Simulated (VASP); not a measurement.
## C: single point with PBEsol+D3(BJ)

The system is C.

```
C
1.0
     1.22905    0.70959    3.28297
    -1.22905    0.70959    3.28297
     0.00000   -1.41918    3.28297
C
2
Direct
  0.17771 0.17771 0.16362
  0.82229 0.82229 0.83638
```

This cell differs from its parent crystal: atoms displaced along several vibrational modes.

```json
{"Program": "VASP 6.6.1", "Task": "single point", "Functional": "PBEsol", "Dispersion": "D3(BJ)", "Potentials or basis": "VASP PAW PBE potentials, release 64 (C)", "Cutoff": "520 eV", "k mesh": "15 × 15 × 15", "Occupations": "gaussian, width 0.05 eV", "Spin": "no spin polarisation"}
```

```
Pressure                   : 0.5 GPa
Largest force              : 2.904 eV/Å
Dispersion energy per atom : -0.113 eV
```

Forces on the atoms (eV/Å):
```
C    0.000 -2.032 -2.075
C    0.000  2.032  2.075
```

Stress tensor (GPa, compression positive):
```
 6.07  0.00  0.00
 0.00 -2.37 -2.38
 0.00 -2.38 -2.35
```

Wall time 85 s on 1 thread of Intel(R) Xeon(R) 6975P-C (Granite Rapids), with other jobs on the host, peak memory 0.27 GiB.

Caveat: the cell differs from its parent crystal (atoms displaced along several vibrational modes); the stress differs along the axes, from -2 to 6 GPa; the PAW data sets were made with another functional, which shifts forces and pressure a little.
